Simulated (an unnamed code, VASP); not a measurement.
## Two plane-wave programs on MgS

```
CELL_PARAMETERS angstrom
0.00000 2.83000 2.83000
2.83000 0.00000 2.83000
2.83000 2.83000 0.00000
ATOMIC_POSITIONS crystal
Mg 0.00000 0.00000 0.00000
S 0.25000 0.25000 0.25000
```

Alike in both runs: task single point; functional LDA; k mesh 6 × 6 × 6; occupations gaussian, width 0.1 eV; no spin polarisation.

|  | VASP | unnamed code |
| --- | --- | --- |
| version | VASP 6.6.1 | unnamed code |
| potentials or method | VASP PAW LDA potentials, release 64 (Mg, S), cutoff 600 eV | scalar-relativistic, plane waves, PAW |
| valence electrons in the cell | 8 | 16 |

VASP gave:

- gap on the k mesh at the Fermi level (eV): 3.20
- least direct gap on the mesh (eV): 3.20
- pressure (GPa): -2.3

Estimate the unnamed code's values.

gap on the k mesh at the Fermi level (eV): 3.19; least direct gap on the mesh (eV): 3.19; pressure (GPa): -2.0.

LDA's correlation is that of Perdew and Zunger in VASP and of Perdew and Wang (1992) in the unnamed code. VASP's potentials hold 8 valence electrons a cell and the unnamed code's 16, so a difference there can come from the potentials and not from the codes.

How long it took:

|  | VASP | unnamed code |
| --- | --- | --- |
| wall time | not given | 0.75 s |
| run on | 1 core | 4 threads |
| processor | Intel Xeon 8259CL | Intel Xeon Platinum 8259CL (Skylake/Cascade Lake) |
| launch command | `mpirun -np 1 vasp_std > vasp.out` | `dft run input.yaml --threads 4 --pin off --max-ram 10240MiB --backend cpu --events-out ev --progress --plain --runs-dir out` |

Each run was timed once on a shared host, so it is rough. A run may also have computed things that aren't shown. The unnamed code was a development build. These times show the scale of the cost.
